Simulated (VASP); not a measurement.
Here is a VASP 6.6.1 calculation.

The input INCAR:

```
ALGO = Normal
DIPOL = 0.5 0.5 0.367
EDIFF = 1E-6
ENCUT = 400
GGA = PE
GGA_COMPAT = False
IDIPOL = 3
ISIF = 2
ISMEAR = 0
LASPH = True
LCHARG = False
LDIPOL = True
LREAL = False
LWAVE = False
NBANDS = 31
NELM = 120
NELMDL = -8
PREC = Accurate
SIGMA = 0.1
```

KPOINTS

```
k-points
0
Gamma
  10 10 1
```

File POSCAR:

```
SiW3
1.0
    2.7571643582      0.0000000000      0.0000000000
   -0.9190547861      2.5994794860      0.0000000000
    0.0000000000      0.0000000000     19.8562161274
W Si
3 1
Direct
    0.5000000000      0.5000000000      0.2014482505
    0.0000000000      0.0000000000      0.3111437109
    0.5000000000      0.5000000000      0.4208362799
    0.6666666667      1.1666666667      0.5332296118
```

Potentials or basis: VASP PAW PBE potentials, release 64 (W_sv, Si).

The run is started by

```console
$ cat potpaw_PBE.64/W_sv/POTCAR potpaw_PBE.64/Si/POTCAR > POTCAR
$ mpirun -np 1 vasp_std > vasp.out
```

What does it give for the largest force?

0.908 eV/Å.

Predict the band gap on the k mesh.

zero (band 23 reaches 3.02 eV, above the bottom of band 24 at 1.55 eV).

Forces in eV/Å, atoms in the order of the input:
```
W   -0.016 -0.001  0.061
W   -0.049  0.070 -0.844
W   -0.439  0.167  0.778
Si   0.504 -0.236  0.006
```

Caveat: spin-orbit coupling is left out, which moves the levels of the heavy elements.

The PBE single point behind this (4 atoms in its input) took 5.5 min of wall time on one MPI rank of Intel Xeon 6975P-C. The host was shared with other jobs.
